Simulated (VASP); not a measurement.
A run of VASP 6.6.1 is set up as follows.

File INCAR:

```
PREC     = Accurate       # precision mode
ENCUT    = 520            # plane-wave cutoff, eV
EDIFF    = 1E-7           # SCF threshold, eV
ISMEAR   = 0              # smearing method
SIGMA    = 0.1            # smearing width, eV
LREAL    = False          # projectors in reciprocal space
LASPH    = True           # aspherical terms in the spheres
NELM     = 60             # most SCF steps
ALGO     = Normal         # electronic algorithm
ISIF     = 2              # what is computed and relaxed
LWAVE    = False          # write WAVECAR
LCHARG   = True           # write CHGCAR
GGA      = PE             # functional
LELF     = True           # ELF
LVHAR    = True         
NBANDS   = 12             # bands
```

File KPOINTS:

```
regular mesh
0
Gamma
  20 20 20
```

File POSCAR:

```
Cr
1.0
    0.0000000000      2.0139386812      2.0139386812
    1.4240658809      0.0000000000      2.0139386812
    1.4240658809      2.0139386812      0.0000000000
Cr
1
Direct
    0.0000000000      0.0000000000      0.0000000000
```

Potentials or basis: VASP PAW PBE potentials, release 64 (Cr_pv).

Run with:

```sh
$ cat potpaw_PBE.64/Cr_pv/POTCAR > POTCAR
$ mpirun -np 1 vasp_std > vasp.out
```

Problem. Estimate the band gap on the k mesh.

Solution. Zero (bands 6 and 7 overlap by 3.35 eV).

Problem. Predict the pressure.

Solution. -0.6 GPa.

Caveat: an empty level that is flat over the whole mesh can mark a ghost state of the potentials, or a narrow d or f band; the run has no spin polarisation. Spin polarisation is off, so any magnetic state and its effect on volume and gap are missing.

Run time: the PBE single point behind this took 11 s of wall time on one MPI rank of Intel Xeon 6975P-C (Granite Rapids). The machine was shared, so the time is rough.
